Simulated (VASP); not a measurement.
# Ho2O (P4_2/nmc) in VASP: further runs

The runs below take Ho2O through single point, relaxation of shape and atoms at fixed volume, with PBE.

All numbers are computed with VASP 6.6.1; they aren't measurements. Logs are shortened: lines on timing, memory, paths and dates and some standing lists are left out, and cuts for length are marked.

### 1 The cell of the first run

It takes space group P4_2/nmc (No. 137, tetragonal). The conventional cell has a = 3.745 Å, b = 3.745 Å, c = 10.555 Å, α = 90.00°, β = 90.00°, γ = 90.00°. Ho (site symmetry 2mm) has 2 O at 2.22 Å within 2.9 Å. Within 2.9 Å of O (site symmetry -4m2) lie 4 Ho at 2.22 Å.

### 2 Single point, PBE (24.68 Å³/atom)

File INCAR:

```
SYSTEM = Ho2O
PREC = Accurate
ENCUT = 600
EDIFF = 1E-6
ISMEAR = 0
SIGMA = 0.1
LREAL = .False.
LASPH = .True.
NELM = 200
ALGO = Normal
ISIF = 2
LWAVE = .False.
LCHARG = .True.
GGA = PE
LELF = .True.
LVHAR = .True.
NBANDS = 33
GGA_COMPAT = .False.
LMAXMIX = 6
```

File KPOINTS:

```
regular mesh
0
Gamma
  8 8 4
  0 0 0
```

File POSCAR:

```
Ho2O
1.0
    3.7454184397      0.0000000000      0.0000000000
    0.0000000000      3.7454184397      0.0000000000
    0.0000000000      0.0000000000     10.5552155978
Ho O
4 2
Direct
    0.5000000000      0.0000000000      0.1124134609
    0.5000000000      0.0000000000      0.6124134609
    0.0000000000      0.5000000000      0.3875865391
    0.0000000000      0.5000000000      0.8875865391
    0.0000000000      0.0000000000      0.5000000000
    0.5000000000      0.5000000000      0.0000000000
```

Potentials or basis: VASP PAW PBE potentials, release 64 (Ho_3, O), 4f in core.

Command:

```
$ cat potpaw_PBE.64/Ho_3/POTCAR potpaw_PBE.64/O/POTCAR > POTCAR
$ mpirun -np 1 vasp_std > vasp.out
```

OUTCAR:

```text
SYSTEM = Ho2O
   PREC = Accurate
   ENCUT = 600
   EDIFF = 1E-6
   ISMEAR = 0
   LREAL = .False.
   LASPH = .True.
   NELM = 200
   ISIF = 2
   GGA = PE

 ion  position               nearest neighbor table
   1  0.500  0.000  0.112-   6 2.22   6 2.22   4 3.56   4 3.56   4 3.56   4 3.56
   2  0.500  0.000  0.612-   5 2.22   5 2.22   3 3.56   3 3.56   3 3.56   3 3.56
   3  0.000  0.500  0.388-   5 2.22   5 2.22   2 3.56   2 3.56   2 3.56   2 3.56
   4  0.000  0.500  0.888-   6 2.22   6 2.22   1 3.56   1 3.56   1 3.56   1 3.56
   5  0.000  0.000  0.500-   2 2.22   3 2.22   3 2.22   2 2.22
   6  0.500  0.500  0.000-   1 2.22   4 2.22   1 2.22   4 2.22

  LATTYP: Found a simple tetragonal cell.
 ALAT       =     3.7454184397
 C/A-ratio  =     2.8181672536

  Lattice vectors:

 A1 = (   3.7454184397,   0.0000000000,   0.0000000000)
 A2 = (   0.0000000000,   3.7454184397,   0.0000000000)
 A3 = (   0.0000000000,   0.0000000000,  10.5552155978)

Analysis of symmetry for initial positions (statically):
=====================================================================
 Subroutine PRICEL returns:
 Original cell was already a primitive cell.

 Routine SETGRP: Setting up the symmetry group for a
 simple tetragonal supercell.

 Subroutine GETGRP returns: Found 16 space group operations
 (whereof  8 operations were pure point group operations)
 out of a pool of 16 trial point group operations.

The static configuration has the point symmetry D_2d.
 The point group associated with its full space group is D_4h.

Analysis of symmetry for dynamics (positions and initial velocities):
=====================================================================
 Subroutine PRICEL returns:
 Original cell was already a primitive cell.

 Routine SETGRP: Setting up the symmetry group for a
 simple tetragonal supercell.

 Subroutine GETGRP returns: Found 16 space group operations
 (whereof  8 operations were pure point group operations)
 out of a pool of 16 trial point group operations.

The dynamic configuration has the point symmetry D_2d.
 The point group associated with its full space group is D_4h.

 Subroutine INISYM returns: Found 16 space group operations
 (whereof  8 operations are pure point group operations),
 and found     1 'primitive' translations

----------------------------------------------------------------------------------------

                                     Primitive cell

  volume of cell :     148.0702

  direct lattice vectors                    reciprocal lattice vectors
     3.745418440  0.000000000  0.000000000     0.266992865  0.000000000  0.000000000
     0.000000000  3.745418440  0.000000000     0.000000000  0.266992865  0.000000000
     0.000000000  0.000000000 10.555215598     0.000000000  0.000000000  0.094739893

  length of vectors
     3.745418440  3.745418440 10.555215598     0.266992865  0.266992865  0.094739893

  position of ions in fractional coordinates (direct lattice)
     0.500000000  0.000000000  0.112413461
     0.500000000  0.000000000  0.612413461
     0.000000000  0.500000000  0.387586539
     0.000000000  0.500000000  0.887586539
     0.000000000  0.000000000  0.500000000
     0.500000000  0.500000000  0.000000000

  ion indices of the primitive-cell ions
   primitive index   ion index
                 1           1
                 2           2
                 3           3
                 4           4
                 5           5
                 6           6

----------------------------------------------------------------------------------------

 KPOINTS: regular mesh

Automatic generation of k-mesh.
 Grid dimensions read from file:
 generate k-points for:    8    8    4

 Generating k-lattice:

  Cartesian coordinates                     Fractional coordinates (reciprocal lattice)
     0.033374108  0.000000000  0.000000000     0.125000000  0.000000000  0.000000000
     0.000000000  0.033374108  0.000000000     0.000000000  0.125000000  0.000000000
     0.000000000  0.000000000  0.023684973     0.000000000  0.000000000  0.250000000

  Length of vectors
     0.033374108  0.033374108  0.023684973

  Shift w.r.t. Gamma in fractional coordinates (k-lattice)
     0.000000000  0.000000000  0.000000000

 Subroutine IBZKPT returns following result:
 ===========================================

 Found     45 irreducible k-points:

 Following reciprocal coordinates:
            Coordinates               Weight
  0.000000  0.000000  0.000000      1.000000
  0.125000  0.000000  0.000000      4.000000
  0.250000  0.000000  0.000000      4.000000
  0.375000  0.000000  0.000000      4.000000
  0.500000  0.000000  0.000000      2.000000
  0.125000  0.125000  0.000000      4.000000
[... 16 lines left out ...]
  0.375000  0.125000  0.250000     16.000000
  0.500000  0.125000  0.250000      8.000000
 [... further k-points ...]
   k-points           NKPTS =     45   k-points in BZ     NKDIM =     45   number of bands    NBANDS=     33
   number of dos      NEDOS =    301   number of ions     NIONS =      6
   total plane-waves  NPLWV =  75600
   dimension x,y,z NGX =    30 NGY =   30 NGZ =   84
   dimension x,y,z NGXF=    60 NGYF=   60 NGZF=  168
   ions per type =               4   2
   NGX,Y,Z   is equivalent  to a cutoff of  13.32, 13.32, 13.23 a.u.
   NGXF,Y,Z  is equivalent  to a cutoff of  26.63, 26.63, 26.46 a.u.
 SYSTEM =  Ho2O
   PREC   = accura    normal or accurate (medium, high low for compatibility)
   ISTART =      0    job   : 0-new  1-cont  2-samecut
   ICHARG =      2    charge: 1-file 2-atom 10-const
   ISPIN  =      1    spin polarized calculation?
   LNONCOLLINEAR =      F non collinear calculations
   LSORBIT =      F    spin-orbit coupling
   LASPH  =      T    aspherical Exc in radial PAW
   ENCUT  =  600.0 eV  44.10 Ry    6.64 a.u.   7.48  7.48 21.08*2*pi/ulx,y,z
   NELM   =    200;   NELMIN=  2; NELMDL= -5     # of ELM steps
   EDIFF  = 0.1E-05   stopping-criterion for ELM
   LREAL  =      F    real-space projection
   EDIFFG = 0.1E-04   stopping-criterion for IOM
   NSW    =      0    number of steps for IOM
   IBRION =     -1    ionic relax: 0-MD 1-quasi-New 2-CG
   NFREE  =      0    steps in history (QN), initial steepest desc. (CG)
   ISIF   =      2    stress and relaxation
   ISYM   =      2    0-nonsym 1-usesym 2-fastsym
   POTIM  = 0.5000    time-step for ionic-motion
   TEBEG  =    0.0;   TEEND  =   0.0 temperature during run
   PSTRESS=    0.0 pullay stress
   NELECT =      48.0000    total number of electrons
   NUPDOWN=      -1.0000    fix difference up-down
   EMIN   =  10.00;   EMAX   =-10.00  energy-range for DOS
   EFERMI =   0.00;   METHOD = LEGACY
   ISMEAR =     0;   SIGMA  =   0.10  broadening in eV -4-tet -1-fermi 0-gaus
   EFERMI_NEDOS =   21; number of points for ismear=-14 and -15
   IALGO  =     38    algorithm
   IMIX   =      4    mixing-type and parameters
     AMIX     =   0.40;   BMIX     =  1.00
     AMIX_MAG =   1.60;   BMIX_MAG =  1.00
  volume/ion in A,a.u.               =      24.68       166.54
  Fermi-wavevector in a.u.,A,eV,Ry     =   1.124603  2.125192 17.207728  1.264732
  Thomas-Fermi vector in A             =   2.261276
   LORBIT       =      0    0 simple, 1 ext, 2 COOP (PROOUT), +10 PAW based schemes
   GGA     = PE    functional components
   LHFCALC =     F    Hartree Fock is set to
   AEXX    =    0.0000 exact exchange contribution
   IVDW    =     0    specifies the selected vdW correction
   LEPSILON=     F    determine dielectric tensor
   LRPA    =     F    only Hartree local field effects (RPA)
 non-spin polarized calculation
 Gauss-broadening in eV      SIGMA  =   0.10
  energy-cutoff  :      600.00
  volume of cell :      148.07
 maximum number of plane-waves:      4986
 NGX is ok and might be reduce to    30
   NGX = 15   NGY = 15   NGZ = 43

 number of electron      48.0000008 magnetization

 Free energy of the ion-electron system (eV)
  ---------------------------------------------------
  ext. energy  EPLUGINS =         0.00000000
  ---------------------------------------------------
  free energy    TOTEN  =       -39.49892816 eV

  energy without entropy =      -39.48508394  energy(sigma->0) =      -39.49200605

 E-fermi :   3.0881     XC(G=0):  -9.6210

 val. band max:        3.0860828419   @ k =   0.5000   0.5000   0.0000
 cond. band min:       3.1218810586   @ k =   0.5000   0.5000   0.2500
 fundamental gap:      0.0357982167
 Fermi energy:         3.0881032145

 k-point     1 :       0.0000    0.0000    0.0000
  band No.  band energies     occupation
      1     -21.7236      2.00000
      2     -21.6391      2.00000
      3     -21.2486      2.00000
      4     -21.2486      2.00000
      5     -21.2162      2.00000
      6     -21.2162      2.00000
[... 25 lines left out ...]
     32       6.6665      0.00000
     33       6.7621      0.00000

 k-point     2 :       0.1250    0.0000    0.0000
  band No.  band energies     occupation
      1     -21.7345      2.00000
      2     -21.6844      2.00000
      3     -21.2866      2.00000
      4     -21.2695      2.00000
      5     -21.2407      2.00000
      6     -21.2107      2.00000
[... 25 lines left out ...]
     32       6.7222      0.00000
     33       6.9243      0.00000

 k-point     3 :       0.2500    0.0000    0.0000
  band No.  band energies     occupation
      1     -21.8043      2.00000
      2     -21.7985      2.00000
      3     -21.3623      2.00000
      4     -21.3075      2.00000
      5     -21.2201      2.00000
      6     -21.1970      2.00000
[... 25 lines left out ...]
     32       6.5090      0.00000
     33       6.7877      0.00000

 k-point     4 :       0.3750    0.0000    0.0000
  band No.  band energies     occupation
      1     -21.9264      2.00000
      2     -21.9101      2.00000
      3     -21.3732      2.00000
      4     -21.3438      2.00000
      5     -21.1962      2.00000
      6     -21.1836      2.00000
[... 25 lines left out ...]
     32       6.2207      0.00000
     33       6.3924      0.00000

 k-point     5 :       0.5000    0.0000    0.0000
  band No.  band energies     occupation
      1     -21.9701      2.00000
      2     -21.9701      2.00000
      3     -21.3654      2.00000
      4     -21.3654      2.00000
      5     -21.1816      2.00000
      6     -21.1816      2.00000
[... 604 lines left out ...]
 k-point    22 :       0.2500    0.1250    0.2500
  band No.  band energies     occupation
      1     -21.8344      2.00000
      2     -21.8099      2.00000
      3     -21.3559      2.00000
      4     -21.2958      2.00000
      5     -21.2569      2.00000
      6     -21.2474      2.00000
[... 25 lines left out ...]
     32       6.1994      0.00000
     33       6.4207      0.00000

 k-point    23 :       0.3750    0.1250    0.2500
  band No.  band energies     occupation
      1     -21.9459      2.00000
      2     -21.9235      2.00000
      3     -21.3715      2.00000
      4     -21.3304      2.00000
      5     -21.2333      2.00000
      6     -21.2297      2.00000
[... 25 lines left out ...]
     32       5.9223      0.00000
     33       6.5176      0.00000

 k-point    24 :       0.5000    0.1250    0.2500
  band No.  band energies     occupation
      1     -21.9850      2.00000
      2     -21.9850      2.00000
      3     -21.3600      2.00000
      4     -21.3600      2.00000
      5     -21.2199      2.00000
      6     -21.2199      2.00000
[... 25 lines left out ...]
     32       5.7602      0.00000
     33       6.7861      0.00000

 [... further k-points ...]

------------------------ aborting loop because EDIFF is reached ----------------------------------------

  FORCE on cell =-STRESS in cart. coord.  units (eV):
  Direction    XX          YY          ZZ          XY          YZ          ZX
  --------------------------------------------------------------------------------------
  -------------------------------------------------------------------------------------
  Total       -0.6484072     -0.6484072     -0.8169511      0.0000000     -0.0000000      0.0000000
  in kB       -7.0160171     -7.0160171     -8.8397264      0.0000000     -0.0000000      0.0000000
  external PRESSURE =      -7.6239202 kB  Pullay stress =       0.0000000 kB

 VOLUME and BASIS-vectors are now :
 -----------------------------------------------------------------------------
  energy-cutoff  :      600.00
  volume of cell :      148.07
      direct lattice vectors                 reciprocal lattice vectors
     3.745418440  0.000000000  0.000000000     0.266992865  0.000000000  0.000000000
     0.000000000  3.745418440  0.000000000     0.000000000  0.266992865  0.000000000
     0.000000000  0.000000000 10.555215598     0.000000000  0.000000000  0.094739893

 POSITION                                       TOTAL-FORCE (eV/Angst)
 -----------------------------------------------------------------------------------
      1.87271      0.00000      1.18655         0.000000      0.000000      0.127690
      1.87271      0.00000      6.46416        -0.000000      0.000000      0.127690
      0.00000      1.87271      4.09106         0.000000      0.000000     -0.127690
      0.00000      1.87271      9.36867         0.000000      0.000000     -0.127690
      0.00000      0.00000      5.27761        -0.000000     -0.000000      0.000000
      1.87271      1.87271      0.00000         0.000000      0.000000      0.000000
 -----------------------------------------------------------------------------------
    total drift:                                0.000000      0.000000     -0.000000

  FREE ENERGIE OF THE ION-ELECTRON SYSTEM (eV)
  ---------------------------------------------------
  free  energy   TOTEN  =       -39.4989281584 eV

  energy  without entropy=      -39.4850839445  energy(sigma->0) =      -39.49200605
```

It took 2.8 min on 1 thread of Intel Xeon 6975P-C (Granite Rapids), shared host; peak memory 0.38 GiB.

Results:

| Quantity | Value |
| --- | --- |
| Free energy | -39.4989 eV |
| Pressure | -0.8 GPa |
| Largest force | 0.128 eV/Å |
| Band gap on the k mesh | zero (bands 24 and 25 overlap by 0.18 eV) |

Forces in eV/Å, atoms in the order of the input:
```
Ho   0.000  0.000  0.128
Ho   0.000  0.000  0.128
Ho   0.000  0.000 -0.128
Ho   0.000  0.000 -0.128
O    0.000  0.000  0.000
O    0.000  0.000  0.000
```

Caveat: spin-orbit coupling is left out, which moves the levels of the heavy elements; the 4f electrons are frozen in the core, so they carry no moment and show no levels; the run has no spin polarisation.

(Part 1 of 2 ends here.)

The gap in the log of VASP goes by the Fermi energy; the results here count the filled bands.